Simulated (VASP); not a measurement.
Wanted: the native input for a VASP 6.6.1 run.

```
Task                   : single point
Functional             : PBE
Potentials or basis    : VASP PAW PBE potentials, release 64 (Hf_pv, Ge_d, O)
Cutoff                 : 520 eV
k mesh                 : 1 × 1 × 1
Occupations            : fermi-dirac, width 0.01 eV
Spin                   : no spin polarisation
Dipole correction      : no
Further INCAR settings : ALGO = Normal; EDIFF = 1e-06; NBANDS = 104
```

The structure of Hf7GeO15 (a cell with a defect) (vacancy hop of O beside Ge) lies in POSCAR:

```
Hf7GeO15
1.0
   -0.8929106200      5.2124939800      5.2775973300
    4.2687115500      0.0000000000      5.2725637200
    5.1616221700      5.2124939800     -0.0050336100
Hf Ge O
7 1 15
Direct
    0.4347704560      0.2643083849      0.0236664595
    0.9592682888      0.7516091726      0.5044653039
    0.0123903102      0.7757200509      0.9426283969
    0.5146367155      0.2942326357      0.4276930404
    0.0612298260      0.2127327179      0.4860949034
    0.5471702817      0.7332151343      1.0043380355
    0.9804511117      0.2224876255      0.0470247321
    0.5300520118      0.6687344102      0.5622479284
    0.1109749538      0.8513652958      0.6158184037
    0.6461412541      0.3404430544      0.1026741779
    0.0860633915      0.4136208910      0.1332322440
    0.8208734210      0.5117126540      0.5514968737
    0.3444179734      0.6432453194      0.9400721145
    0.8496110603      0.1469879631      0.4027068641
    0.3822351944      0.1314932926      0.3526531065
    0.8743114731      0.5974411574      0.8541304200
    0.2939784816      0.0259006962      0.0621055147
    0.0641913319      0.1241752044      0.7931317311
    0.5537052710      0.6214975966      0.3032649817
    0.2124773399      0.5043014811      0.4340501542
    0.6917863114      0.9779643276      0.9435971934
    0.4627414425      0.3795749137      0.6935686012
    0.9377527058      0.8836461572      0.1965926453
```

These files were run (other wordings do the same):

INCAR

```
SYSTEM = Hf7GeO15
PREC = Accurate ; ENCUT = 520
EDIFF = 1E-6 ; ISMEAR = -1
SIGMA = 0.01 ; LREAL = .False.
LASPH = .True. ; NELM = 120
ALGO = Normal ; ISIF = 2
LWAVE = .False. ; LCHARG = .True.
GGA = PE ; LELF = .True.
LVHAR = .True. ; NBANDS = 104
GGA_COMPAT = .False.
```

KPOINTS

```
Automatic mesh
0
Gamma
  1 1 1
  0 0 0
```

Potentials or basis: VASP PAW PBE potentials, release 64 (Hf_pv, Ge_d, O).

Run with:

```bash
$ cat potpaw_PBE.64/Hf_pv/POTCAR potpaw_PBE.64/Ge_d/POTCAR potpaw_PBE.64/O/POTCAR > POTCAR
$ mpirun -np 1 vasp_gam > vasp.out
```

Results of the run:

```
Pressure               : -1.0 GPa
Largest force          : 0.199 eV/Å
Band gap on the k mesh : 2.35 eV
```

Caveat: the k points lie up to 1.11 Å⁻¹ apart; spin-orbit coupling is left out, which moves the levels of the heavy elements.

Wall time 48 s on 1 thread of Intel(R) Xeon(R) 6975P-C (Granite Rapids), with other jobs on the host, peak memory 0.37 GiB.
